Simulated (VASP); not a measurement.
## Nb: relaxation of the atoms with PBE

System: Nb, a slab with vacuum.

```xyz
7
Lattice="3.3279 0.0000 0.0000 0.0000 3.3279 0.0000 0.0000 0.0000 27.9837" Properties=species:S:1:pos:R:3 pbc="T T T"
Nb    1.6640    1.6640    9.0000
Nb    0.0000    0.0000   10.6639
Nb    1.6640    1.6640   12.3279
Nb    0.0000    0.0000   13.9918
Nb    1.6640    1.6640   15.6558
Nb    0.0000    0.0000   17.3197
Nb    1.6640    1.6640   18.9837
```

* Program: VASP 6.6.1
* Task: relaxation of the atoms
* Functional: PBE
* Potentials or basis: VASP PAW PBE potentials, release 64 (Nb_sv)
* Cutoff: 520 eV
* k mesh: 8 × 8 × 1
* Occupations: gaussian, width 0.1 eV
* Spin: no spin polarisation
* Dipole correction: yes
* Atoms held fixed (from 0): [0, 1, 2]
* Further INCAR settings: ALGO = Normal; EDIFF = 1e-06; IBRION = 2; EDIFFG = -0.04; NSW = 60

```json
{
  "Energy gained by relaxing": "22.4 meV/atom",
  "Ionic steps": "15",
  "Band gap on the k mesh": "zero (an odd number of electrons rules out a gap without spin polarisation)"
}
```

Step by step:
| step | energy change (eV) | largest force on free atoms (eV/Å) | pressure (GPa) |
| --- | --- | --- | --- |
| 1 | 0.0000 | 1.1776 | -3.64 |
| 2 | -0.0852 | 0.8329 | -3.33 |
| 3 | -0.1324 | 0.4298 | -2.75 |
| 4 | -0.1336 | 0.2861 | -2.85 |
| 5 | -0.1336 | 0.3153 | -2.83 |
| 6 | -0.1415 | 0.2053 | -2.74 |
| 7 | -0.1442 | 0.1568 | -2.64 |
| 8 | -0.1464 | 0.1035 | -2.62 |
| 9 | -0.1488 | 0.2009 | -2.54 |
| 10 | -0.1499 | 0.1898 | -2.51 |
| 11 | -0.1525 | 0.1581 | -2.41 |
| 12 | -0.1553 | 0.1353 | -2.20 |
| 13 | -0.1554 | 0.1489 | -2.15 |
| 14 | -0.1565 | 0.0448 | -2.13 |
| 15 | -0.1566 | 0.0108 | -2.12 |

Final structure:
```xyz
7
Lattice="3.3279 0.0000 0.0000 0.0000 3.3279 0.0000 0.0000 0.0000 27.9837" Properties=species:S:1:pos:R:3 pbc="T T T"
Nb    1.6640    1.6640    9.0000
Nb    0.0000    0.0000   10.6639
Nb    1.6640    1.6640   12.3279
Nb    0.0000    0.0000   13.9700
Nb    1.6640    1.6640   15.6380
Nb    0.0000    0.0000   17.2952
Nb    1.6640    1.6640   18.7308
```

Levels at points of the mesh, in eV from the Fermi level:
| k point | band 41 | band 42 | band 43 | band 44 | band 45 | band 46 | band 47 | band 48 | band 49 | band 50 |
| --- | --- | --- | --- | --- | --- | --- | --- | --- | --- | --- |
| (0.00, 0.00, 0.00) | 0.13 | 0.15 | 0.21 | 0.21 | 0.27 | 0.30 | 0.30 | 0.43 | 0.43 | 0.55 |
| (0.50, 0.00, 0.00) | -1.03 | -0.75 | -0.75 | -0.10 | -0.07 | 0.12 | 0.45 | 0.49 | 0.79 | 1.45 |
| (0.50, 0.50, 0.00) | -1.26 | -1.07 | -1.07 | -0.32 | -0.32 | 0.85 | 0.85 | 2.09 | 2.09 | 2.36 |

Wall time 38 min on 2 MPI ranks on Intel(R) Xeon(R) Platinum 8488C (Sapphire Rapids), with other jobs on the host, peak memory 0.53 GiB a rank.
